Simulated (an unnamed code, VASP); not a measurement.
# Two plane-wave programs on HfO2

Contents of POSCAR:

```
HfO2
1.0
    0.0000000000      2.5923900125      2.6556190372
    2.5923900125      0.0000000000      2.6556190372
    2.5923900125      2.5923900125      0.0000000000
Hf O
1 2
Direct
    0.0000000000      0.0000000000      0.0000000000
    0.2500000000      0.2500000000      0.2500000000
    0.7500000000      0.7500000000      0.7500000000
```

INCAR.step1

```
PREC = Accurate ; ENCUT = 520
ISMEAR = 0 ; SIGMA = 0.05
LREAL = F ; LASPH = T
NELM = 60 ; NBANDS = 18
GGA = PE ; ALGO = Normal
EDIFF = 1E-4 ; LWAVE = T
LCHARG = F
```

The input INCAR.step2:

```
PREC = Accurate ; ENCUT = 520
EDIFF = 1E-7 ; ISMEAR = 0
SIGMA = 0.05 ; LREAL = F
LASPH = T ; NELM = 60
ALGO = Normal ; ISIF = 2
LWAVE = F ; LCHARG = F
METAGGA = R2SCAN ; LMIXTAU = T
NBANDS = 18 ; ISTART = 1
```

File KPOINTS:

```
Automatic mesh
0
Gamma
  8 8 8
```

Input for the unnamed code:

```yaml
crystal:
  lattice:
    - [0.0, 2.5923900125, 2.6556190372]
    - [2.5923900125, 0.0, 2.6556190372]
    - [2.5923900125, 2.5923900125, 0.0]
  atoms:
    - { symbol: Hf, position: [0.0, 0.0, 0.0] }
    - { symbol: O, position: [0.25, 0.25, 0.25] }
    - { symbol: O, position: [0.75, 0.75, 0.75] }
basis:
  ecutwfc: 500
kpoints:
  mp_grid: { grid: [8, 8, 8] }
hamiltonian:
  xc: r2scan
scf:
  occupations: { method: gaussian, width: 0.05 }
output:
  forces: true
  stress: true
  eigenvalues: true
```

Change from the starting cell: strain +0.025 along x and y, +0.050 along z, atoms carried along.

Alike in both runs: task single point; functional r2SCAN; k mesh 8 × 8 × 8; occupations gaussian, width 0.05 eV; no spin polarisation.

```csv
,VASP,unnamed code
version,VASP 6.6.1,unnamed code
potentials or method,"VASP PAW PBE potentials, release 64 (Hf_pv, O)","scalar-relativistic, plane waves, PAW"
plane-wave cutoff (eV),520,500
valence electrons in the cell,22,38
```

The unnamed code gave:

* gap on the k mesh at the Fermi level (eV): 3.92
* least direct gap on the mesh (eV): 3.92
* pressure (GPa): -21.6
* traceless stress, the component that is largest in VASP (GPa): -7.00

**Question.** Estimate VASP's values.

**Answer.** gap on the k mesh at the Fermi level (eV): 3.91; least direct gap on the mesh (eV): 3.91; pressure (GPa): -24.7; traceless stress, the component that is largest in VASP (GPa): -7.10.

VASP's potentials were made for PBE, not for r2SCAN. VASP's potentials hold 22 valence electrons a cell and the unnamed code's 38, so a difference there can come from the potentials and not from the codes.

Spin-orbit coupling is off throughout.

Cost of the runs:

|  | unnamed code | VASP |
| --- | --- | --- |
| wall time | 4.4 s | not given |
| run on | 2 threads | 1 core |
| processor | virtual AMD Turin (Zen 5) | Intel Xeon Platinum 8488C (Sapphire Rapids) |
| launch command | `dft run input.yaml --threads 2 --pin off --max-ram 5120MiB --backend cpu --events-out ev --progress --plain --runs-dir out` | `mpirun -np 1 vasp_std > vasp.out` |

Each run was timed once on a shared host, so it is rough. A time includes anything else that the run computed. The unnamed code was a development build. These times show the scale of the cost.
